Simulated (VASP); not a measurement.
# Zn2Ga2O3 (P4mm) in VASP: single point with PBE

Aim: the single point of Zn2Ga2O3 with PBE.

Program: VASP 6.6.1. These are calculated values, not measurements. Logs are shortened: lines on timing, memory, paths and dates and some standing lists are left out, and cuts for length are marked.

### Step 1. The cell of the first run

Symmetry: P4mm, No. 99, tetragonal system. Conventional cell: a = 4.384 Å, b = 4.384 Å, c = 5.997 Å, α = 90.00°, β = 90.00°, γ = 90.00°. Zn (site symmetry 2mm) has 3 O at 1.82 to 2.24 Å and 1 Ga at 2.45 Å within 2.5 Å. Within 2.3 Å of Ga (site symmetry 2mm) lie 1 O at 1.73 Å. Within 2.3 Å of O (site symmetry 2mm) lie 1 Ga at 1.73 Å and 1 Zn at 1.82 Å. Within 3.0 Å of O (site symmetry 4mm) lie 4 Zn at 2.24 Å and 4 Ga at 2.96 Å.

The cell was generated, and may not be a known phase.

### Step 2. Single point, PBE

INCAR reads:

```
SYSTEM = Zn2Ga2O3
PREC     = Accurate       ! precision mode
ENCUT    = 600            ! plane-wave cutoff, eV
EDIFF    = 1E-6           ! SCF threshold, eV
ISMEAR   = 0              ! smearing method
SIGMA    = 0.15           ! smearing width, eV
LREAL    = .FALSE.        ! projectors in reciprocal space
LASPH    = .TRUE.         ! aspherical terms in the spheres
NELM     = 120            ! most SCF steps
ALGO     = Normal         ! electronic algorithm
ISIF     = 2              ! what is computed and relaxed
LWAVE    = .FALSE.        ! write WAVECAR
LCHARG   = .FALSE.        ! write CHGCAR
GGA      = PE             ! functional
NBANDS   = 43             ! bands
GGA_COMPAT= .FALSE.
```

KPOINTS reads:

```
regular mesh
0
G
  3 3 2
  0 0 0
```

POSCAR reads:

```
Zn2Ga2O3
1.0
    4.3837461305      0.0000000000      0.0000000000
    0.0000000000      4.3837461305      0.0000000000
    0.0000000000      0.0000000000      5.9973539928
Zn Ga O
2 2 3
Direct
    0.5000000000      0.0000000000      0.1903347788
    0.0000000000      0.5000000000      0.1903347788
    0.5000000000      0.0000000000      0.5994922468
    0.0000000000      0.5000000000      0.5994922468
    0.5000000000      0.0000000000      0.8873699659
    0.0000000000      0.5000000000      0.8873699659
    0.5000000000      0.5000000000      0.2688976070
```

Potentials or basis: VASP PAW PBE potentials, release 64 (Zn, Ga_d, O).

The run is started by

```
> cat potpaw_PBE.64/Zn/POTCAR potpaw_PBE.64/Ga_d/POTCAR potpaw_PBE.64/O/POTCAR > POTCAR
> mpirun -np 1 vasp_std > vasp.out
```

OUTCAR:

```text
SYSTEM = Zn2Ga2O3
   PREC = Accurate
   ENCUT = 600
   EDIFF = 1E-6
   ISMEAR = 0
   LREAL = .FALSE.
   LASPH = .TRUE.
   NELM = 120
   ISIF = 2
   GGA = PE

 ion  position               nearest neighbor table
   1  0.500  0.000  0.190-   5 1.82   7 2.24   7 2.24   3 2.45
   2  0.000  0.500  0.190-   6 1.82   7 2.24   7 2.24   4 2.45
   3  0.500  0.000  0.599-   5 1.73   1 2.45
   4  0.000  0.500  0.599-   6 1.73   2 2.45
   5  0.500  0.000  0.887-   3 1.73   1 1.82
   6  0.000  0.500  0.887-   4 1.73   2 1.82
   7  0.500  0.500  0.269-   1 2.24   2 2.24   1 2.24   2 2.24

  LATTYP: Found a simple tetragonal cell.
 ALAT       =     4.3837461305
 C/A-ratio  =     1.3680888022

  Lattice vectors:

 A1 = (   4.3837461305,   0.0000000000,   0.0000000000)
 A2 = (   0.0000000000,   4.3837461305,   0.0000000000)
 A3 = (   0.0000000000,   0.0000000000,   5.9973539928)

Analysis of symmetry for initial positions (statically):
=====================================================================
 Subroutine PRICEL returns:
 Original cell was already a primitive cell.

 Routine SETGRP: Setting up the symmetry group for a
 simple tetragonal supercell.

 Subroutine GETGRP returns: Found  8 space group operations
 (whereof  8 operations were pure point group operations)
 out of a pool of 16 trial point group operations.

The static configuration has the point symmetry C_4v.

Analysis of symmetry for dynamics (positions and initial velocities):
=====================================================================
 Subroutine PRICEL returns:
 Original cell was already a primitive cell.

 Routine SETGRP: Setting up the symmetry group for a
 simple tetragonal supercell.

 Subroutine GETGRP returns: Found  8 space group operations
 (whereof  8 operations were pure point group operations)
 out of a pool of 16 trial point group operations.

The dynamic configuration has the point symmetry C_4v.

 Subroutine INISYM returns: Found  8 space group operations
 (whereof  8 operations are pure point group operations),
 and found     1 'primitive' translations

----------------------------------------------------------------------------------------

                                     Primitive cell

  volume of cell :     115.2525

  direct lattice vectors                    reciprocal lattice vectors
     4.383746130  0.000000000  0.000000000     0.228115400  0.000000000  0.000000000
     0.000000000  4.383746130  0.000000000     0.000000000  0.228115400  0.000000000
     0.000000000  0.000000000  5.997353993     0.000000000  0.000000000  0.166740199

  length of vectors
     4.383746130  4.383746130  5.997353993     0.228115400  0.228115400  0.166740199

  position of ions in fractional coordinates (direct lattice)
     0.500000000  0.000000000  0.190334779
     0.000000000  0.500000000  0.190334779
     0.500000000  0.000000000  0.599492247
     0.000000000  0.500000000  0.599492247
     0.500000000  0.000000000  0.887369966
     0.000000000  0.500000000  0.887369966
     0.500000000  0.500000000  0.268897607

  ion indices of the primitive-cell ions
   primitive index   ion index
                 1           1
                 2           2
                 3           3
                 4           4
                 5           5
                 6           6
                 7           7

----------------------------------------------------------------------------------------

 KPOINTS: regular mesh

Automatic generation of k-mesh.
 Grid dimensions read from file:
 generate k-points for:    3    3    2

 Generating k-lattice:

  Cartesian coordinates                     Fractional coordinates (reciprocal lattice)
     0.076038467  0.000000000  0.000000000     0.333333333  0.000000000  0.000000000
     0.000000000  0.076038467  0.000000000     0.000000000  0.333333333  0.000000000
     0.000000000  0.000000000  0.083370100     0.000000000  0.000000000  0.500000000

  Length of vectors
     0.076038467  0.076038467  0.083370100

  Shift w.r.t. Gamma in fractional coordinates (k-lattice)
     0.000000000  0.000000000  0.000000000

 Subroutine IBZKPT returns following result:
 ===========================================

 Found      6 irreducible k-points:

 Following reciprocal coordinates:
            Coordinates               Weight
  0.000000  0.000000  0.000000      1.000000
  0.333333  0.000000  0.000000      4.000000
  0.333333  0.333333  0.000000      4.000000
  0.000000  0.000000  0.500000      1.000000
  0.333333  0.000000  0.500000      4.000000
  0.333333  0.333333  0.500000      4.000000
   k-points           NKPTS =      6   k-points in BZ     NKDIM =      6   number of bands    NBANDS=     43
   number of dos      NEDOS =    301   number of ions     NIONS =      7
   total plane-waves  NPLWV =  62208
   dimension x,y,z NGX =    36 NGY =   36 NGZ =   48
   dimension x,y,z NGXF=    72 NGYF=   72 NGZF=   96
   ions per type =               2   2   3
   NGX,Y,Z   is equivalent  to a cutoff of  13.65, 13.65, 13.31 a.u.
   NGXF,Y,Z  is equivalent  to a cutoff of  27.30, 27.30, 26.61 a.u.
 SYSTEM =  Zn2Ga2O3
   PREC   = accura    normal or accurate (medium, high low for compatibility)
   ISTART =      0    job   : 0-new  1-cont  2-samecut
   ICHARG =      2    charge: 1-file 2-atom 10-const
   ISPIN  =      1    spin polarized calculation?
   LNONCOLLINEAR =      F non collinear calculations
   LSORBIT =      F    spin-orbit coupling
   LASPH  =      T    aspherical Exc in radial PAW
   ENCUT  =  600.0 eV  44.10 Ry    6.64 a.u.   8.76  8.76 11.98*2*pi/ulx,y,z
   NELM   =    120;   NELMIN=  2; NELMDL= -5     # of ELM steps
   EDIFF  = 0.1E-05   stopping-criterion for ELM
   LREAL  =      F    real-space projection
   EDIFFG = 0.1E-04   stopping-criterion for IOM
   NSW    =      0    number of steps for IOM
   IBRION =     -1    ionic relax: 0-MD 1-quasi-New 2-CG
   NFREE  =      0    steps in history (QN), initial steepest desc. (CG)
   ISIF   =      2    stress and relaxation
   ISYM   =      2    0-nonsym 1-usesym 2-fastsym
   POTIM  = 0.5000    time-step for ionic-motion
   TEBEG  =    0.0;   TEEND  =   0.0 temperature during run
   PSTRESS=    0.0 pullay stress
   NELECT =      68.0000    total number of electrons
   NUPDOWN=      -1.0000    fix difference up-down
   EMIN   =  10.00;   EMAX   =-10.00  energy-range for DOS
   EFERMI =   0.00;   METHOD = LEGACY
   ISMEAR =     0;   SIGMA  =   0.15  broadening in eV -4-tet -1-fermi 0-gaus
   EFERMI_NEDOS =   21; number of points for ismear=-14 and -15
   IALGO  =     38    algorithm
   IMIX   =      4    mixing-type and parameters
     AMIX     =   0.40;   BMIX     =  1.00
     AMIX_MAG =   1.60;   BMIX_MAG =  1.00
  volume/ion in A,a.u.               =      16.46       111.11
  Fermi-wavevector in a.u.,A,eV,Ry     =   1.373075  2.594736 25.651545  1.885335
  Thomas-Fermi vector in A             =   2.498625
   LORBIT       =      0    0 simple, 1 ext, 2 COOP (PROOUT), +10 PAW based schemes
   GGA     = PE    functional components
   LHFCALC =     F    Hartree Fock is set to
   AEXX    =    0.0000 exact exchange contribution
   IVDW    =     0    specifies the selected vdW correction
   LEPSILON=     F    determine dielectric tensor
   LRPA    =     F    only Hartree local field effects (RPA)
 non-spin polarized calculation
 Gauss-broadening in eV      SIGMA  =   0.15
  energy-cutoff  :      600.00
  volume of cell :      115.25
 maximum number of plane-waves:      3888
 NGX is ok and might be reduce to    36

 number of electron      67.9999966 magnetization

 Free energy of the ion-electron system (eV)
  ---------------------------------------------------
  ext. energy  EPLUGINS =         0.00000000
  ---------------------------------------------------
  free energy    TOTEN  =       -26.22146108 eV

  energy without entropy =      -26.18409574  energy(sigma->0) =      -26.20277841

 E-fermi :   1.2906     XC(G=0):  -9.7682

 val. band max:        1.2409943720   @ k =   0.3333   0.3333   0.5000
 cond. band min:       1.3478041077   @ k =   0.3333   0.3333   0.0000
 fundamental gap:      0.1068097357
 Fermi energy:         1.2905846138

 k-point     1 :       0.0000    0.0000    0.0000
  band No.  band energies     occupation
      1     -16.6033      2.00000
      2     -16.1927      2.00000
      3     -15.6573      2.00000
      4     -13.0021      2.00000
      5     -12.9340      2.00000
      6     -12.8141      2.00000
[... 35 lines left out ...]
     42       8.4591      0.00000
     43      10.1005      0.00000

 k-point     2 :       0.3333    0.0000    0.0000
  band No.  band energies     occupation
      1     -16.4918      2.00000
      2     -16.2851      2.00000
      3     -15.6170      2.00000
      4     -12.9459      2.00000
      5     -12.9005      2.00000
      6     -12.8404      2.00000
[... 35 lines left out ...]
     42       8.3988      0.00000
     43       9.5951      0.00000

 k-point     3 :       0.3333    0.3333    0.0000
  band No.  band energies     occupation
      1     -16.4265      2.00000
      2     -16.3228      2.00000
      3     -15.5808      2.00000
      4     -12.9285      2.00000
      5     -12.8814      2.00000
      6     -12.8688      2.00000
[... 35 lines left out ...]
     42       9.4043      0.00000
     43       9.8498      0.00000

 k-point     4 :       0.0000    0.0000    0.5000
  band No.  band energies     occupation
      1     -16.5470      2.00000
      2     -16.1632      2.00000
      3     -15.6972      2.00000
      4     -13.0021      2.00000
      5     -12.9347      2.00000
      6     -12.8141      2.00000
[... 35 lines left out ...]
     42       8.8821      0.00000
     43       9.9492      0.00000

 k-point     5 :       0.3333    0.0000    0.5000
  band No.  band energies     occupation
      1     -16.4458      2.00000
      2     -16.2534      2.00000
      3     -15.6432      2.00000
      4     -12.9459      2.00000
      5     -12.9009      2.00000
      6     -12.8405      2.00000
[... 35 lines left out ...]
     42       9.0152      0.00000
     43      10.4376      0.00000

 k-point     6 :       0.3333    0.3333    0.5000
  band No.  band energies     occupation
      1     -16.3892      2.00000
      2     -16.2928      2.00000
      3     -15.5916      2.00000
      4     -12.9288      2.00000
      5     -12.8815      2.00000
      6     -12.8692      2.00000
[... 35 lines left out ...]
     42      10.3114      0.00000
     43      10.6543      0.00000

------------------------ aborting loop because EDIFF is reached ----------------------------------------

  FORCE on cell =-STRESS in cart. coord.  units (eV):
  Direction    XX          YY          ZZ          XY          YZ          ZX
  --------------------------------------------------------------------------------------
  -------------------------------------------------------------------------------------
  Total        0.3853924      0.3853924      0.3284152      0.0000000      0.0000000      0.0000000
  in kB        5.3575139      5.3575139      4.5654478      0.0000000      0.0000000      0.0000000
  external PRESSURE =       5.0934919 kB  Pullay stress =       0.0000000 kB

 VOLUME and BASIS-vectors are now :
 -----------------------------------------------------------------------------
  energy-cutoff  :      600.00
  volume of cell :      115.25
      direct lattice vectors                 reciprocal lattice vectors
     4.383746130  0.000000000  0.000000000     0.228115400  0.000000000  0.000000000
     0.000000000  4.383746130  0.000000000     0.000000000  0.228115400  0.000000000
     0.000000000  0.000000000  5.997353993     0.000000000  0.000000000  0.166740199

 POSITION                                       TOTAL-FORCE (eV/Angst)
 -----------------------------------------------------------------------------------
      2.19187      0.00000      1.14151         0.000000     -0.000000      0.124928
      0.00000      2.19187      1.14151         0.000000     -0.000000      0.124928
      2.19187      0.00000      3.59537         0.000000     -0.000000     -0.007355
      0.00000      2.19187      3.59537         0.000000      0.000000     -0.007355
      2.19187      0.00000      5.32187        -0.000000     -0.000000     -0.137889
      0.00000      2.19187      5.32187         0.000000     -0.000000     -0.137889
      2.19187      2.19187      1.61267         0.000000     -0.000000      0.040632
 -----------------------------------------------------------------------------------
    total drift:                                0.000000      0.000000      0.000007

  FREE ENERGIE OF THE ION-ELECTRON SYSTEM (eV)
  ---------------------------------------------------
  free  energy   TOTEN  =       -26.2214610796 eV

  energy  without entropy=      -26.1840957413  energy(sigma->0) =      -26.20277841
```

Wall time 68 s (1 thread of Intel Xeon 8481C, shared host); peak memory 0.24 GiB.

What came out:

- Free energy: -26.2215 eV
- Pressure: 0.5 GPa
- Largest force: 0.138 eV/Å
- Band gap on the k mesh: zero (bands 34 and 35 overlap by 0.11 eV)

Forces in eV/Å, atoms in the order of the input:
```
Zn   0.000  0.000  0.125
Zn   0.000  0.000  0.125
Ga   0.000  0.000 -0.007
Ga   0.000  0.000 -0.007
O    0.000  0.000 -0.138
O    0.000  0.000 -0.138
O    0.000  0.000  0.041
```

Levels at points of the mesh, in eV from the Fermi level:
```
           k point  band 30  band 31  band 32  band 33  band 34  band 35  band 36  band 37  band 38  band 39
(0.00, 0.00, 0.00)    -1.87    -1.43    -0.95    -0.77    -0.77     2.18     2.53     2.53     4.86     6.03
(0.00, 0.00, 0.50)    -2.13    -1.39    -0.76    -0.76    -0.53     0.11     2.36     2.36     5.07     6.49
```

Caveat: the k points lie up to 0.52 Å⁻¹ apart.

The gap in the log of VASP goes by the Fermi energy; the results here count the filled bands.